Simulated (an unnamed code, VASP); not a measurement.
One calculation of InSb, two programs

The input INCAR:

```
SYSTEM = InSb
  PREC = Accurate
  ENCUT = 400
  EDIFF = 1E-6
  ISMEAR = 0
  SIGMA = 0.05
  LREAL = .False.
  LASPH = .True.
  NELM = 120
  ALGO = Normal
  ISIF = 2
  LWAVE = .False.
  LCHARG = .True.
  LDIPOL = .True.
  IDIPOL = 3
  DIPOL = 0.5 0.5 0.377
  GGA = PE
  IVDW = 12
  LELF = .True.
  LVHAR = .True.
  LVACPOTAV = .True.
  NBANDS = 26
  GGA_COMPAT = .False.
  NELMDL = -8
```

KPOINTS

```
Automatic mesh
0
Gamma
  6 6 1
  0 0 0
```

The input POSCAR:

```
InSb
1.0
    4.6453220953      0.0000000000      0.0000000000
   -2.3226610477      4.0229669433      0.0000000000
    0.0000000000      0.0000000000     19.0491157136
In Sb
2 2
Direct
    0.3333333333      0.6666666667      0.2768925307
    0.8888888889      1.2222222222      0.5170379487
    0.6666666667      0.3333333333      0.2362314381
    1.2222222222      0.8888888889      0.4763768562
```

Input for the unnamed code:

```yaml
crystal:
  lattice:
    - [4.6453220953, 0.0, 0.0]
    - [-2.3226610477, 4.0229669433, 0.0]
    - [0.0, 0.0, 19.0491157136]
  atoms:
    - { symbol: In, position: [0.3333333333, 0.6666666667, 0.2768925307] }
    - { symbol: Sb, position: [0.6666666667, 0.3333333333, 0.2362314381] }
    - { symbol: In, position: [0.8888888889, 1.2222222222, 0.5170379487] }
    - { symbol: Sb, position: [1.2222222222, 0.8888888889, 0.4763768562] }
basis:
  ecutwfc: 420
kpoints:
  mp_grid: { grid: [6, 6, 1] }
hamiltonian:
  xc: pbe
  pseudopotentials: { kind: paw, paw: { folder: soft_1 } }
  dispersion: d3bj
scf:
  occupations: { method: gaussian, width: 0.05 }
output:
  forces: true
  eigenvalues: true
efield:
  axis: 3
  dipole_correction: true
  ramp_width: 0.04
```

Alike in both runs: task single point; functional PBE; dispersion D3(BJ); k mesh 6 × 6 × 1; occupations gaussian, width 0.05 eV; no spin polarisation.

|  | VASP | unnamed code |
| --- | --- | --- |
| version | VASP 6.6.1 | unnamed code |
| potentials or method | VASP PAW PBE potentials, release 64 (In_d, Sb), cutoff 400 eV | scalar-relativistic, plane waves, PAW |
| valence electrons in the cell | 36 | 56 |

```tsv
	VASP	unnamed code	unnamed code less VASP
gap on the k mesh at the Fermi level (eV)	0.13	0.14	+0.009
least direct gap on the mesh (eV)	0.13	0.14	+0.009
rms of the force components (eV/Å)	0.101	0.099	-0.0016
```

VASP's potentials hold 36 valence electrons a cell and the unnamed code's 56, so a difference there can come from the potentials and not from the codes.

Spin-orbit coupling is off throughout.

How long it took:

|  | unnamed code | VASP |
| --- | --- | --- |
| wall time | 19 s | not given |
| run on | 1 thread | 1 core |
| processor | Arm Neoverse V2 | AMD EPYC 9R45 (Zen 5) |
| launch command | `dft run input.yaml --threads 1 --pin off --max-ram 3072MiB --backend cpu --events-out ev --progress --plain --runs-dir out` | `mpirun -np 1 vasp_std > vasp.out` |

Each time is that of a single run on a shared host, so it is rough. A run may also have computed things that aren't shown. The unnamed code was a development build.
